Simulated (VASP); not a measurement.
Crystal: VO2.

```
CELL_PARAMETERS angstrom
4.50720 0.00000 0.00000
0.00000 4.50720 0.00000
0.00000 0.00000 3.04445
ATOMIC_POSITIONS crystal
V 0.50000 0.50000 0.50000
V 0.00000 0.00000 0.00000
O 0.20036 0.79964 0.50000
O 0.79964 0.20036 0.50000
O 0.70036 0.70036 0.00000
O 0.29964 0.29964 0.00000
```

Base run:

```yaml
Program: VASP 6.6.1
Functional: BLYP
Potentials_or_basis: VASP PAW PBE potentials, release 64 (V_sv, O)
Cutoff: 600 eV
k_mesh: 6 × 6 × 9
Occupations: fermi-dirac, width 0.05 eV
Spin: collinear spin, ferromagnetic start
Starting_moments: "[2.0, 2.0, 0.0, 0.0, 0.0, 0.0] μB"
```

Its results: band gap on the k mesh zero (filled and empty bands overlap); pressure -2.0 GPa; net moment 2.00 μB per cell; site moments V +1.07; O -0.06 μB; largest force 0.215 eV/Å.

Q: After a change of settings the same cell gave: band gap on the k mesh zero (filled and empty bands overlap); pressure -3.1 GPa; net moment 2.00 μB per cell; site moments V +1.10; O -0.08 μB; largest force 0.219 eV/Å. Which change was it?
A. functional from BLYP to RPBE
B. functional from BLYP to PBE; k mesh from 6 × 6 × 9 to 4 × 4 × 6
C. functional from BLYP to revPBE; dispersion from none to D3(BJ)
D. functional from BLYP to PBE; hubbard terms from none to V d U = 1.0 eV

A: A.

Caveats: the PAW data sets were made with another functional, which shifts forces and pressure a little; semilocal functionals often make such compounds metallic where correlation or magnetic order opens a gap, which also shifts bond lengths; the stress differs along the axes, from -13 to 3 GPa (at least some runs); the stress differs along the axes, from -14 to 3 GPa (at least some runs).

Wall times with 6 atoms in the input: revPBE+D3(BJ) single point, 94 s; PBE single point, 95 s; BLYP+D3(BJ) single point, 1.8 min; BLYP single point, 6.2 min; PBE+U single point, 8.4 min; RPBE single point, 9.7 min. They ran on one MPI rank of various AMD EPYC and Intel Xeon processors. Launch command: `mpirun -np 1 vasp_std > vasp.out`. The times give a sense of scale, and aren't a controlled comparison. The hosts were shared, so the times are rough.
